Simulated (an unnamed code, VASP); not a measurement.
Mo3W: VASP beside the unnamed code

```
Mo W
1.0
     4.48122    0.00000    0.00000
     0.00000    4.48122    0.00000
     0.00000    0.00000    3.16303
Mo W
3 1
Direct
  0.00000 0.00000 0.50000
  0.00000 0.50000 0.00000
  0.50000 0.00000 0.00000
  0.50000 0.50000 0.50000
```

Change from the starting cell: species swapped into the Fe3Pt type (P4/mmm, No. 123).

Alike in both runs: functional PBE; k mesh 8 × 8 × 12; occupations gaussian, width 0.1 eV; no spin polarisation.

The unnamed code relaxed the structure, and its values are those at the end. VASP's run is a single point on that final structure, the one shown.

```csv
,VASP,unnamed code
version,VASP 6.6.1,unnamed code
potentials or method,"VASP PAW PBE potentials, release 64 (Mo_sv, W_sv), cutoff 500 eV","scalar-relativistic, plane waves, PAW"
valence electrons in the cell,56,56
```

```tsv
	VASP	unnamed code	unnamed code less VASP
gap on the k mesh at the Fermi level (eV)	none	none	-
pressure (GPa)	0.5	0.0	-0.53
```

A gap of «none» marks a metal or a gap that the smearing closes. The functional is the same, so the differences come from potentials, cutoffs and numerics.

Neither program's run includes spin-orbit coupling.

How long it took:

|  | VASP | unnamed code |
| --- | --- | --- |
| wall time | not given | 61 s |
| run on | 1 core | 1 thread |
| processor | AMD EPYC 9R45 (Zen 5) | Arm Neoverse V2 |
| launch command | `mpirun -np 1 vasp_std > vasp.out` | `dft run input.yaml --threads 1 --pin off --max-ram 2560MiB --backend cpu --events-out ev --progress --plain --runs-dir out` |

Each time is that of a single run on a shared host, so it is rough. The unnamed code's time covers its whole relaxation, of 5 steps. The unnamed code was a development build. These times show the scale of the cost.
